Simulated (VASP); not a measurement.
A run of VASP 6.6.1 is set up as follows.

Contents of POSCAR:

```
K
1.0
    4.3104394900      0.0000000000      0.0000000000
    0.0000000000      4.3104394900      0.0000000000
    0.0000000000      0.0000000000      4.3104394900
K
1
Direct
    0.0000000000      0.0000000000      0.0000000000
```

INCAR.step1

```
PREC     = Accurate       # precision mode
ENCUT    = 520            # plane-wave cutoff, eV
ISMEAR   = 0              # smearing method
SIGMA    = 0.15           # smearing width, eV
LREAL    = False          # projectors in reciprocal space
LASPH    = True           # aspherical terms in the spheres
NELM     = 60             # most SCF steps
NBANDS   = 10             # bands
GGA      = PE             # functional
ALGO     = Normal         # electronic algorithm
EDIFF    = 1E-4           # SCF threshold, eV
LWAVE    = True           # write WAVECAR
LCHARG   = False          # write CHGCAR
```

INCAR.step2

```
PREC     = Accurate       # precision mode
ENCUT    = 520            # plane-wave cutoff, eV
EDIFF    = 1E-6           # SCF threshold, eV
ISMEAR   = 0              # smearing method
SIGMA    = 0.15           # smearing width, eV
LREAL    = False          # projectors in reciprocal space
LASPH    = True           # aspherical terms in the spheres
NELM     = 60             # most SCF steps
ALGO     = Normal         # electronic algorithm
ISIF     = 2              # what is computed and relaxed
LWAVE    = False          # write WAVECAR
LCHARG   = True           # write CHGCAR
METAGGA  = R2SCAN         # meta-GGA
LMIXTAU  = True         
LELF     = True           # ELF
LVHAR    = True         
NBANDS   = 10             # bands
ISTART   = 1
```

Contents of KPOINTS:

```
regular mesh
0
Gamma
  12 12 12
```

Potentials or basis: VASP PAW PBE potentials, release 64 (K_sv).

Run with:

```bash
$ cat potpaw_PBE.64/K_sv/POTCAR > POTCAR
$ cp INCAR.step1 INCAR
$ mpirun -np 1 vasp_std > vasp.out
$ cp INCAR.step2 INCAR
$ mpirun -np 1 vasp_std > vasp.out
```

(1) Estimate the pressure.

(2) Estimate the band gap on the k mesh.

Answers

(1) 0.0 GPa.

(2) zero (an odd number of electrons rules out a gap without spin polarisation).

Caveat: the PAW data sets were made with another functional, which shifts forces and pressure a little.

Time and hardware: the r2SCAN single point behind this needed 2.2 min of wall time on one MPI rank of Intel Xeon 8481C. The host was shared with other jobs, which can slow a run.
